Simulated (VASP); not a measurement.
# H2 in VASP: single point with PBE+D3(BJ)

Aim: the single point of H2 with PBE+D3(BJ).

Program: VASP 6.6.1. These are calculated values, not measurements. Logs are shortened: lines on timing, memory, paths and dates and some standing lists are left out, and cuts for length are marked.

## Step 1: The cell of the first run

The cell holds a molecule_in_box, 2 atoms: a = 11.000 Å, b = 11.500 Å, c = 12.000 Å, α = 90.00°, β = 90.00°, γ = 90.00°.

## Step 2: Single point, PBE+D3(BJ)

Contents of INCAR:

```
SYSTEM = H
PREC = Accurate ; ENCUT = 400
EDIFF = 1E-6 ; ISMEAR = 0
SIGMA = 0.01 ; LREAL = .False.
LASPH = .True. ; NELM = 120
ALGO = Normal ; ISIF = 2
LWAVE = .False. ; LCHARG = .False.
GGA = PE ; IVDW = 12
NBANDS = 8 ; GGA_COMPAT = .False.
NELMDL = -8
```

Contents of KPOINTS:

```
regular mesh
0
Gamma
  1 1 1
  0 0 0
```

Contents of POSCAR:

```
H
1.0
   11.0000000000      0.0000000000      0.0000000000
    0.0000000000     11.5000000000      0.0000000000
    0.0000000000      0.0000000000     12.0000000000
H
2
Direct
    0.5000000000      0.5000000000      0.4687382203
    0.5000000000      0.5000000000      0.5312617797
```

Potentials or basis: VASP PAW PBE potentials, release 64 (H).

The run is started by

```console
cat potpaw_PBE.64/H/POTCAR > POTCAR
mpirun -np 1 vasp_gam > vasp.out
```

OUTCAR:

```text
SYSTEM = H
   PREC = Accurate
   ENCUT = 400
   EDIFF = 1E-6
   ISMEAR = 0
   LREAL = .False.
   LASPH = .True.
   NELM = 120
   ISIF = 2
   GGA = PE
   IVDW = 12
   NELMDL = -8
 IVDW          = 12

 ion  position               nearest neighbor table
   1  0.500  0.500  0.469-   2 0.75
   2  0.500  0.500  0.531-   1 0.75

  LATTYP: Found a simple orthorhombic cell.
 ALAT       =    11.0000000000
 B/A-ratio  =     1.0454545455
 C/A-ratio  =     1.0909090909

  Lattice vectors:

 A1 = (  11.0000000000,   0.0000000000,   0.0000000000)
 A2 = (   0.0000000000,  11.5000000000,   0.0000000000)
 A3 = (   0.0000000000,   0.0000000000,  12.0000000000)

Analysis of symmetry for initial positions (statically):
=====================================================================
 Subroutine PRICEL returns:
 Original cell was already a primitive cell.

 Routine SETGRP: Setting up the symmetry group for a
 simple orthorhombic supercell.

 Subroutine GETGRP returns: Found  8 space group operations
 (whereof  8 operations were pure point group operations)
 out of a pool of  8 trial point group operations.

The static configuration has the point symmetry D_2h.

Analysis of symmetry for dynamics (positions and initial velocities):
=====================================================================
 Subroutine PRICEL returns:
 Original cell was already a primitive cell.

 Routine SETGRP: Setting up the symmetry group for a
 simple orthorhombic supercell.

 Subroutine GETGRP returns: Found  8 space group operations
 (whereof  8 operations were pure point group operations)
 out of a pool of  8 trial point group operations.

The dynamic configuration has the point symmetry D_2h.

 Subroutine INISYM returns: Found  8 space group operations
 (whereof  8 operations are pure point group operations),
 and found     1 'primitive' translations

----------------------------------------------------------------------------------------

                                     Primitive cell

  volume of cell :    1518.0000

  direct lattice vectors                    reciprocal lattice vectors
    11.000000000  0.000000000  0.000000000     0.090909091  0.000000000  0.000000000
     0.000000000 11.500000000  0.000000000     0.000000000  0.086956522  0.000000000
     0.000000000  0.000000000 12.000000000     0.000000000  0.000000000  0.083333333

  length of vectors
    11.000000000 11.500000000 12.000000000     0.090909091  0.086956522  0.083333333

  position of ions in fractional coordinates (direct lattice)
     0.500000000  0.500000000  0.468738220
     0.500000000  0.500000000  0.531261780

  ion indices of the primitive-cell ions
   primitive index   ion index
                 1           1
                 2           2

----------------------------------------------------------------------------------------

 KPOINTS: regular mesh

Automatic generation of k-mesh.
 Grid dimensions read from file:
 generate k-points for:    1    1    1

 Generating k-lattice:

  Cartesian coordinates                     Fractional coordinates (reciprocal lattice)
     0.090909091  0.000000000  0.000000000     1.000000000  0.000000000  0.000000000
     0.000000000  0.086956522  0.000000000     0.000000000  1.000000000  0.000000000
     0.000000000  0.000000000  0.083333333     0.000000000  0.000000000  1.000000000

  Length of vectors
     0.090909091  0.086956522  0.083333333

  Shift w.r.t. Gamma in fractional coordinates (k-lattice)
     0.000000000  0.000000000  0.000000000

 Subroutine IBZKPT returns following result:
 ===========================================

 Found      1 irreducible k-points:

 Following reciprocal coordinates:
            Coordinates               Weight
  0.000000  0.000000  0.000000      1.000000
   k-points           NKPTS =      1   k-points in BZ     NKDIM =      1   number of bands    NBANDS=      8
   number of dos      NEDOS =    301   number of ions     NIONS =      2
   total plane-waves  NPLWV = 460800
   dimension x,y,z NGX =    72 NGY =   80 NGZ =   80
   dimension x,y,z NGXF=   144 NGYF=  160 NGZF=  160
   ions per type =               2
   NGX,Y,Z   is equivalent  to a cutoff of  10.88, 11.56, 11.08 a.u.
   NGXF,Y,Z  is equivalent  to a cutoff of  21.76, 23.13, 22.17 a.u.
 SYSTEM =  H
   PREC   = accura    normal or accurate (medium, high low for compatibility)
   ISTART =      0    job   : 0-new  1-cont  2-samecut
   ICHARG =      2    charge: 1-file 2-atom 10-const
   ISPIN  =      1    spin polarized calculation?
   LNONCOLLINEAR =      F non collinear calculations
   LSORBIT =      F    spin-orbit coupling
   LASPH  =      T    aspherical Exc in radial PAW
   ENCUT  =  400.0 eV  29.40 Ry    5.42 a.u.  17.94 18.75 19.57*2*pi/ulx,y,z
   NELM   =    120;   NELMIN=  2; NELMDL= -8     # of ELM steps
   EDIFF  = 0.1E-05   stopping-criterion for ELM
   LREAL  =      F    real-space projection
   EDIFFG = 0.1E-04   stopping-criterion for IOM
   NSW    =      0    number of steps for IOM
   IBRION =     -1    ionic relax: 0-MD 1-quasi-New 2-CG
   NFREE  =      0    steps in history (QN), initial steepest desc. (CG)
   ISIF   =      2    stress and relaxation
   ISYM   =      2    0-nonsym 1-usesym 2-fastsym
   POTIM  = 0.5000    time-step for ionic-motion
   TEBEG  =    0.0;   TEEND  =   0.0 temperature during run
   PSTRESS=    0.0 pullay stress
   NELECT =       2.0000    total number of electrons
   NUPDOWN=      -1.0000    fix difference up-down
   EMIN   =  10.00;   EMAX   =-10.00  energy-range for DOS
   EFERMI =   0.00;   METHOD = LEGACY
   ISMEAR =     0;   SIGMA  =   0.01  broadening in eV -4-tet -1-fermi 0-gaus
   EFERMI_NEDOS =   21; number of points for ismear=-14 and -15
   IALGO  =     38    algorithm
   IMIX   =      4    mixing-type and parameters
     AMIX     =   0.40;   BMIX     =  1.00
     AMIX_MAG =   1.60;   BMIX_MAG =  1.00
  volume/ion in A,a.u.               =     759.00      5121.98
  Fermi-wavevector in a.u.,A,eV,Ry     =   0.179471  0.339151  0.438241  0.032210
  Thomas-Fermi vector in A             =   0.903340
   LORBIT       =      0    0 simple, 1 ext, 2 COOP (PROOUT), +10 PAW based schemes
   GGA     = PE    functional components
   LHFCALC =     F    Hartree Fock is set to
   AEXX    =    0.0000 exact exchange contribution
   IVDW    =    12    specifies the selected vdW correction
   LEPSILON=     F    determine dielectric tensor
   LRPA    =     F    only Hartree local field effects (RPA)
 non-spin polarized calculation
 Gauss-broadening in eV      SIGMA  =   0.01
  energy-cutoff  :      400.00
  volume of cell :     1518.00
 maximum number of plane-waves:     13783
 NGX is ok and might be reduce to    70

 number of electron       1.9999998 magnetization

 Free energy of the ion-electron system (eV)
  ---------------------------------------------------
  ext. energy  EPLUGINS =         0.00000000
  ---------------------------------------------------
  free energy    TOTEN  =        -6.76012669 eV

  energy without entropy =       -6.76012669  energy(sigma->0) =       -6.76012669

 E-fermi : -10.2425     XC(G=0):  -0.2725

 val. band max:      -10.3101593967   @ k =   0.0000   0.0000   0.0000
 cond. band min:      -0.1377403972   @ k =   0.0000   0.0000   0.0000
 fundamental gap:     10.1724189994
 Fermi energy:       -10.2424577975

 k-point     1 :       0.0000    0.0000    0.0000
  band No.  band energies     occupation
      1     -10.3102      2.00000
      2      -0.1377      0.00000
      3       0.2735      0.00000
      4       0.7638      0.00000
      5       0.8362      0.00000
      6       0.9175      0.00000
      7       1.0301      0.00000
      8       1.1324      0.00000

------------------------ aborting loop because EDIFF is reached ----------------------------------------

 Edisp (eV)   -0.00252

 E8    (eV) :    -0.0005

  FORCE on cell =-STRESS in cart. coord.  units (eV):
  Direction    XX          YY          ZZ          XY          YZ          ZX
  --------------------------------------------------------------------------------------
  -------------------------------------------------------------------------------------
  Total      -0.12271    -0.12053    -0.14438    -0.00000     0.00000     0.00000
  in kB      -0.12952    -0.12722    -0.15239    -0.00000     0.00000     0.00000
  external pressure =       -0.14 kB  Pullay stress =        0.00 kB

 VOLUME and BASIS-vectors are now :
 -----------------------------------------------------------------------------
  energy-cutoff  :      400.00
  volume of cell :     1518.00
      direct lattice vectors                 reciprocal lattice vectors
    11.000000000  0.000000000  0.000000000     0.090909091  0.000000000  0.000000000
     0.000000000 11.500000000  0.000000000     0.000000000  0.086956522  0.000000000
     0.000000000  0.000000000 12.000000000     0.000000000  0.000000000  0.083333333

 POSITION                                       TOTAL-FORCE (eV/Angst)
 -----------------------------------------------------------------------------------
      5.50000      5.75000      5.62486         0.000000      0.000000     -0.012663
      5.50000      5.75000      6.37514         0.000000      0.000000      0.012663
 -----------------------------------------------------------------------------------
    total drift:                                0.000000      0.000000      0.000000

  FREE ENERGIE OF THE ION-ELECTRON SYSTEM (eV)
  ---------------------------------------------------
  free  energy   TOTEN  =        -6.7626460294 eV

  energy  without entropy=       -6.7626460294  energy(sigma->0) =       -6.76264603
```

Wall time 53 s (1 thread of Intel Xeon 8481C, shared host); peak memory 0.78 GiB.

Results:

- Free energy: -6.7626 eV
- Largest force: 0.013 eV/Å
- Gap between the frontier levels: 10.17 eV
- Dispersion energy per atom: -0.001 eV

Forces in eV/Å, atoms in the order of the input:
```
H    0.000  0.000 -0.013
H    0.000  0.000  0.013
```

Levels at points of the mesh, in eV from the valence-band top:
| k point | band 1 | band 2 | band 3 | band 4 |
| --- | --- | --- | --- | --- |
| (0.00, 0.00, 0.00) | 0.00 | 10.17 | 10.58 | 11.07 |
